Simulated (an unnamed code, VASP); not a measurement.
One calculation of Ti3H, two programs

The input INCAR:

```
PREC = Accurate
ENCUT = 520
EDIFF = 1E-6
ISMEAR = 0
SIGMA = 0.1
LREAL = False
LASPH = True
NELM = 60
ALGO = Normal
ISIF = 2
LWAVE = False
LCHARG = True
LDIPOL = True
IDIPOL = 3
DIPOL = 0.5 0.5 0.315
GGA = PE
LELF = True
LVHAR = True
LVACPOTAV = True
NBANDS = 47
```

KPOINTS

```
regular mesh
0
Gamma
  6 6 1
```

The input POSCAR:

```
Ti3H
1.0
    4.6037402164      0.0000000000      0.0000000000
   -2.3018701082      3.9869559799      0.0000000000
    0.0000000000      0.0000000000     22.4968206792
Ti H
6 2
Direct
    0.6666666667      0.3333333333      0.1778029019
    0.3333333333      0.6666666667      0.2195747837
    0.0000000000      0.0000000000      0.2613466656
    0.6666666667      0.3333333333      0.2980472718
    0.3333333333      0.6666666667      0.3304570052
    0.0000000000      0.0000000000      0.3776898434
    0.2572625849      1.0000000000      0.4261411342
    0.7427374151      1.0000000000      0.4261411342
```

Input for the unnamed code:

```yaml
crystal:
  lattice:
    - [4.6037402164, 0.0, 0.0]
    - [-2.3018701082, 3.9869559799, 0.0]
    - [0.0, 0.0, 22.4968206792]
  atoms:
    - { symbol: Ti, position: [0.6666666667, 0.3333333333, 0.1778029019] }
    - { symbol: Ti, position: [0.3333333333, 0.6666666667, 0.2195747837] }
    - { symbol: Ti, position: [0.0, 0.0, 0.2613466656] }
    - { symbol: Ti, position: [0.6666666667, 0.3333333333, 0.2980472718] }
    - { symbol: Ti, position: [0.3333333333, 0.6666666667, 0.3304570052] }
    - { symbol: Ti, position: [0.0, 0.0, 0.3776898434] }
    - { symbol: H, position: [0.2572625849, 1.0, 0.4261411342] }
    - { symbol: H, position: [0.7427374151, 1.0, 0.4261411342] }
basis:
  ecutwfc: 420
kpoints:
  mp_grid: { grid: [6, 6, 1] }
hamiltonian:
  xc: pbe
  pseudopotentials: { kind: paw, paw: { folder: soft_1 } }
scf:
  occupations: { method: gaussian, width: 0.1 }
output:
  forces: true
  eigenvalues: true
  write_density: true
  write_potential: true
  elf: true
  volumetric_format: npy
efield:
  axis: 3
  dipole_correction: true
  ramp_width: 0.04
```

Alike in both runs: task single point; functional PBE; k mesh 6 × 6 × 1; occupations gaussian, width 0.1 eV; no spin polarisation.

```csv
,VASP,unnamed code
version,VASP 6.6.1,unnamed code
potentials or method,"VASP PAW PBE potentials, release 64 (Ti_sv, H)","scalar-relativistic, plane waves, PAW"
plane-wave cutoff (eV),520,420
valence electrons in the cell,74,74
```

|  | VASP | unnamed code | unnamed code less VASP |
| --- | --- | --- | --- |
| gap on the k mesh at the Fermi level (eV) | none | none | - |
| rms of the force components (eV/Å) | 0.687 | 0.688 | +0.0016 |
| work function, face that differs most (eV) | 5.60 | 5.60 | +0.002 |

Atom by atom the forces differ by 0.005 eV/Å (rms over components). A gap of «none» marks a metal or a gap that the smearing closes. With one functional, cell and mesh, what is left measures potentials, basis and numerics. The unnamed code's warnings: xc potential rough in thin density.

Time and hardware:

- unnamed code: 60 s of wall time on 1 thread of an Arm Neoverse V1, started by `dft run input.yaml --threads 1 --pin off --max-ram 3072MiB --backend cpu --events-out ev --progress --plain --runs-dir out`.

Each run was timed once on a shared host, so it is rough. A run may also have computed things that aren't shown. The unnamed code was a development build.
